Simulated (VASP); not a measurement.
# ZrSe2 in VASP: single point with PBE+D4

Aim: the single point of ZrSe2 with PBE+D4.

All numbers are computed with VASP 6.6.1; they aren't measurements. Logs are shortened: lines on timing, memory, paths and dates and some standing lists are left out, and cuts for length are marked.

### 1 The cell of the first run

The cell holds a slab with vacuum, 3 atoms: a = 3.792 Å, b = 3.792 Å, c = 24.540 Å, α = 90.00°, β = 90.00°, γ = 120.00°.

### 2 Single point, PBE+D4

INCAR

```
SYSTEM = ZrSe2
  ALGO = Normal
  DIPOL = 0.5 0.5 0.625
  EDIFF = 1E-6
  ENCUT = 400
  GGA = PE
  GGA_COMPAT = .FALSE.
  IDIPOL = 3
  ISIF = 2
  ISMEAR = 0
  IVDW = 13
  LASPH = .TRUE.
  LCHARG = .FALSE.
  LDIPOL = .TRUE.
  LREAL = .FALSE.
  LWAVE = .FALSE.
  NBANDS = 19
  NELM = 120
  NELMDL = -8
  PREC = Accurate
  SIGMA = 0.04
```

KPOINTS

```
k-points
0
G
  12 12 1
  0 0 0
```

POSCAR

```
ZrSe2
1.0
    3.7916620937      0.0000000000      0.0000000000
   -1.8958310468      3.2836756957      0.0000000000
    0.0000000000      0.0000000000     24.5400000000
Se Zr
2 1
Direct
    0.0000000000      0.0000000000      0.5609110138
    0.6666666667      0.3333333333      0.6894021901
    0.3333333333      0.6666666667      0.6251512023
```

Potentials or basis: VASP PAW PBE potentials, release 64 (Se, Zr_sv).

Started as:

```console
$ cat potpaw_PBE.64/Se/POTCAR potpaw_PBE.64/Zr_sv/POTCAR > POTCAR
$ mpirun -np 1 vasp_std > vasp.out
```

OUTCAR:

```text
SYSTEM = ZrSe2
   EDIFF = 1E-6
   ENCUT = 400
   GGA = PE
   ISIF = 2
   ISMEAR = 0
   IVDW = 13
   LASPH = .TRUE.
   LREAL = .FALSE.
   NELM = 120
   NELMDL = -8
   PREC = Accurate

 ion  position               nearest neighbor table
   1  0.000  0.000  0.561-   3 2.70   3 2.70   3 2.70
   2  0.667  0.333  0.689-   3 2.70   3 2.70   3 2.70
   3  0.333  0.667  0.625-   1 2.70   1 2.70   1 2.70   2 2.70   2 2.70   2 2.70

  LATTYP: Found a hexagonal cell.
 ALAT       =     3.7916620937
 C/A-ratio  =     6.4720957178

  Lattice vectors:

 A1 = (   3.7916620937,   0.0000000000,   0.0000000000)
 A2 = (  -1.8958310468,   3.2836756957,   0.0000000000)
 A3 = (   0.0000000000,   0.0000000000,  24.5400000000)

Analysis of symmetry for initial positions (statically):
=====================================================================
 Subroutine PRICEL returns:
 Original cell was already a primitive cell.

 Routine SETGRP: Setting up the symmetry group for a
 hexagonal supercell.

 Subroutine GETGRP returns: Found  6 space group operations
 (whereof  6 operations were pure point group operations)
 out of a pool of 24 trial point group operations.

The static configuration has the point symmetry C_3v.

Analysis of symmetry for dynamics (positions and initial velocities):
=====================================================================
 Subroutine PRICEL returns:
 Original cell was already a primitive cell.

 Routine SETGRP: Setting up the symmetry group for a
 hexagonal supercell.

 Subroutine GETGRP returns: Found  6 space group operations
 (whereof  6 operations were pure point group operations)
 out of a pool of 24 trial point group operations.

The dynamic configuration has the point symmetry C_3v.

 Subroutine INISYM returns: Found  6 space group operations
 (whereof  6 operations are pure point group operations),
 and found     1 'primitive' translations

----------------------------------------------------------------------------------------

                                     Primitive cell

  volume of cell :     305.5374

  direct lattice vectors                    reciprocal lattice vectors
     3.791662094  0.000000000  0.000000000     0.263736582  0.152268387  0.000000000
    -1.895831047  3.283675696  0.000000000     0.000000000  0.304536773  0.000000000
     0.000000000  0.000000000 24.540000000     0.000000000  0.000000000  0.040749796

  length of vectors
     3.791662094  3.791662094 24.540000000     0.304536773  0.304536773  0.040749796

  position of ions in fractional coordinates (direct lattice)
     0.000000000  0.000000000  0.560911014
     0.666666667  0.333333333  0.689402190
     0.333333333  0.666666667  0.625151202

  ion indices of the primitive-cell ions
   primitive index   ion index
                 1           1
                 2           2
                 3           3

----------------------------------------------------------------------------------------

 KPOINTS: k-points

Automatic generation of k-mesh.
 Grid dimensions read from file:
 generate k-points for:   12   12    1

 Generating k-lattice:

  Cartesian coordinates                     Fractional coordinates (reciprocal lattice)
     0.021978048  0.012689032  0.000000000     0.083333333 -0.000000000  0.000000000
     0.000000000  0.025378064  0.000000000     0.000000000  0.083333333  0.000000000
     0.000000000  0.000000000  0.040749796     0.000000000  0.000000000  1.000000000

  Length of vectors
     0.025378064  0.025378064  0.040749796

  Shift w.r.t. Gamma in fractional coordinates (k-lattice)
     0.000000000  0.000000000  0.000000000

 Subroutine IBZKPT returns following result:
 ===========================================

 Found     19 irreducible k-points:

 Following reciprocal coordinates:
            Coordinates               Weight
  0.000000  0.000000  0.000000      1.000000
  0.083333  0.000000  0.000000      6.000000
  0.166667 -0.000000  0.000000      6.000000
  0.250000  0.000000  0.000000      6.000000
  0.333333  0.000000  0.000000      6.000000
  0.416667  0.000000  0.000000      6.000000
[... 11 lines left out ...]
  0.333333  0.250000  0.000000     12.000000
  0.333333  0.333333  0.000000      2.000000
   k-points           NKPTS =     19   k-points in BZ     NKDIM =     19   number of bands    NBANDS=     19
   number of dos      NEDOS =    301   number of ions     NIONS =      3
   total plane-waves  NPLWV = 125440
   dimension x,y,z NGX =    28 NGY =   28 NGZ =  160
   dimension x,y,z NGXF=    56 NGYF=   56 NGZF=  320
   ions per type =               2   1
   NGX,Y,Z   is equivalent  to a cutoff of  12.28, 12.28, 10.84 a.u.
   NGXF,Y,Z  is equivalent  to a cutoff of  24.55, 24.55, 21.68 a.u.
 SYSTEM =  ZrSe2
   PREC   = accura    normal or accurate (medium, high low for compatibility)
   ISTART =      0    job   : 0-new  1-cont  2-samecut
   ICHARG =      2    charge: 1-file 2-atom 10-const
   ISPIN  =      1    spin polarized calculation?
   LNONCOLLINEAR =      F non collinear calculations
   LSORBIT =      F    spin-orbit coupling
   LASPH  =      T    aspherical Exc in radial PAW
   ENCUT  =  400.0 eV  29.40 Ry    5.42 a.u.   6.18  6.18 40.02*2*pi/ulx,y,z
   NELM   =    120;   NELMIN=  2; NELMDL= -8     # of ELM steps
   EDIFF  = 0.1E-05   stopping-criterion for ELM
   LREAL  =      F    real-space projection
   EDIFFG = 0.1E-04   stopping-criterion for IOM
   NSW    =      0    number of steps for IOM
   IBRION =     -1    ionic relax: 0-MD 1-quasi-New 2-CG
   NFREE  =      0    steps in history (QN), initial steepest desc. (CG)
   ISIF   =      2    stress and relaxation
   ISYM   =      2    0-nonsym 1-usesym 2-fastsym
   POTIM  = 0.5000    time-step for ionic-motion
   TEBEG  =    0.0;   TEEND  =   0.0 temperature during run
   PSTRESS=    0.0 pullay stress
   NELECT =      24.0000    total number of electrons
   NUPDOWN=      -1.0000    fix difference up-down
   EMIN   =  10.00;   EMAX   =-10.00  energy-range for DOS
   EFERMI =   0.00;   METHOD = LEGACY
   ISMEAR =     0;   SIGMA  =   0.04  broadening in eV -4-tet -1-fermi 0-gaus
   EFERMI_NEDOS =   21; number of points for ismear=-14 and -15
   IALGO  =     38    algorithm
   IMIX   =      4    mixing-type and parameters
     AMIX     =   0.40;   BMIX     =  1.00
     AMIX_MAG =   1.60;   BMIX_MAG =  1.00
  volume/ion in A,a.u.               =     101.85       687.29
  Fermi-wavevector in a.u.,A,eV,Ry     =   0.701117  1.324919  6.688146  0.491565
  Thomas-Fermi vector in A             =   1.785456
   LORBIT       =      0    0 simple, 1 ext, 2 COOP (PROOUT), +10 PAW based schemes
   GGA     = PE    functional components
   LHFCALC =     F    Hartree Fock is set to
   AEXX    =    0.0000 exact exchange contribution
   IVDW    =    13    specifies the selected vdW correction
   LEPSILON=     F    determine dielectric tensor
   LRPA    =     F    only Hartree local field effects (RPA)
 non-spin polarized calculation
 Gauss-broadening in eV      SIGMA  =   0.04
  energy-cutoff  :      400.00
  volume of cell :      305.54
 maximum number of plane-waves:      5580
 NGX is ok and might be reduce to    28
   NGX = 13   NGY = 13   NGZ = 81

 dipolmoment           0.000000      0.000000     -0.000000 electrons x Angstroem

 number of electron      24.0000002 magnetization

 dipolmoment           0.000000      0.000000      0.000043 electrons x Angstroem

 Free energy of the ion-electron system (eV)
  ---------------------------------------------------
  ext. energy  EPLUGINS =         0.00000000
  ---------------------------------------------------
  free energy    TOTEN  =       -19.59272137 eV

  energy without entropy =      -19.59272137  energy(sigma->0) =      -19.59272137

 E-fermi :  -2.8734     XC(G=0):  -2.8104

 val. band max:       -3.1350676987   @ k =   0.0000   0.0000   0.0000
 cond. band min:      -2.6328451826   @ k =   0.5000   0.0000   0.0000
 fundamental gap:      0.5022225161
 Fermi energy:        -2.8733645327

 k-point     1 :       0.0000    0.0000    0.0000
  band No.  band energies     occupation
      1     -52.5766      2.00000
      2     -30.6159      2.00000
      3     -30.5082      2.00000
      4     -30.5082      2.00000
      5     -16.0638      2.00000
      6     -15.1740      2.00000
[... 11 lines left out ...]
     18       1.3913      0.00000
     19       2.1294      0.00000

 k-point     2 :       0.0833    0.0000    0.0000
  band No.  band energies     occupation
      1     -52.5758      2.00000
      2     -30.6131      2.00000
      3     -30.5206      2.00000
      4     -30.5109      2.00000
      5     -16.0031      2.00000
      6     -15.1722      2.00000
[... 11 lines left out ...]
     18       1.6474      0.00000
     19       2.2557      0.00000

 k-point     3 :       0.1667   -0.0000    0.0000
  band No.  band energies     occupation
      1     -52.5736      2.00000
      2     -30.6053      2.00000
      3     -30.5540      2.00000
      4     -30.5181      2.00000
      5     -15.8334      2.00000
      6     -15.1660      2.00000
[... 11 lines left out ...]
     18       2.2047      0.00000
     19       2.5915      0.00000

 k-point     4 :       0.2500    0.0000    0.0000
  band No.  band energies     occupation
      1     -52.5706      2.00000
      2     -30.6019      2.00000
      3     -30.5921      2.00000
      4     -30.5280      2.00000
      5     -15.5957      2.00000
      6     -15.1503      2.00000
[... 297 lines left out ...]
     18       3.9785      0.00000
     19       4.0321      0.00000

 k-point    18 :       0.3333    0.2500    0.0000
  band No.  band energies     occupation
      1     -52.5635      2.00000
      2     -30.6553      2.00000
      3     -30.6023      2.00000
      4     -30.5688      2.00000
      5     -15.0859      2.00000
      6     -14.9890      2.00000
[... 11 lines left out ...]
     18       4.0381      0.00000
     19       4.1723      0.00000

 k-point    19 :       0.3333    0.3333    0.0000
  band No.  band energies     occupation
      1     -52.5631      2.00000
      2     -30.6324      2.00000
      3     -30.6324      2.00000
      4     -30.5676      2.00000
      5     -15.0180      2.00000
      6     -15.0172      2.00000
[... 11 lines left out ...]
     18       4.2015      0.00000
     19       4.7430      0.00000

------------------------ aborting loop because EDIFF is reached ----------------------------------------

 vacuum level on the upper side and lower side of the slab       (xc-potential included)        -0.030        -0.030

  DFT-D4 for vdW energy calculation

  Edisp (eV):   -0.66510

  FORCE on cell =-STRESS in cart. coord.  units (eV):
  Direction    XX          YY          ZZ          XY          YZ          ZX
  --------------------------------------------------------------------------------------
  -------------------------------------------------------------------------------------
  Total      -0.43351    -0.43351    -0.00324    -0.00000     0.00000     0.00000
  in kB      -2.27323    -2.27323    -0.01701    -0.00000     0.00000     0.00000
  external pressure =       -1.52 kB  Pullay stress =        0.00 kB

 VOLUME and BASIS-vectors are now :
 -----------------------------------------------------------------------------
  energy-cutoff  :      400.00
  volume of cell :      305.54
      direct lattice vectors                 reciprocal lattice vectors
     3.791662094  0.000000000  0.000000000     0.263736582  0.152268387  0.000000000
    -1.895831047  3.283675696  0.000000000     0.000000000  0.304536773  0.000000000
     0.000000000  0.000000000 24.540000000     0.000000000  0.000000000  0.040749796

 POSITION                                       TOTAL-FORCE (eV/Angst)
 -----------------------------------------------------------------------------------
      0.00000      0.00000     13.76476         0.000000     -0.000000     -0.011716
      1.89583      1.09456     16.91793        -0.000000      0.000000      0.009916
     -0.00000      2.18912     15.34121         0.000000     -0.000000      0.001801
 -----------------------------------------------------------------------------------
    total drift:                                0.000000     -0.000000      0.000016

  FREE ENERGIE OF THE ION-ELECTRON SYSTEM (eV)
  ---------------------------------------------------
  free  energy   TOTEN  =       -20.2578191930 eV

  energy  without entropy=      -20.2578191930  energy(sigma->0) =      -20.25781919

 vacuum level on the upper side and lower side of the slab         2.388         2.388
```

It took 3 min on 1 thread of Intel Xeon (Emerald Rapids), shared host; peak memory 0.36 GiB.

Results:

```
Free energy                : -20.2578 eV
Largest force              : 0.012 eV/Å
Band gap on the k mesh     : 0.50 eV (least direct gap 1.13 eV)
Dispersion energy per atom : -0.222 eV
```

Forces in eV/Å, atoms in the order of the input:
```
Se   0.000  0.000 -0.012
Se   0.000  0.000  0.010
Zr   0.000  0.000  0.002
```

Caveat: semilocal functionals underestimate gaps, and a narrow one can read as zero.
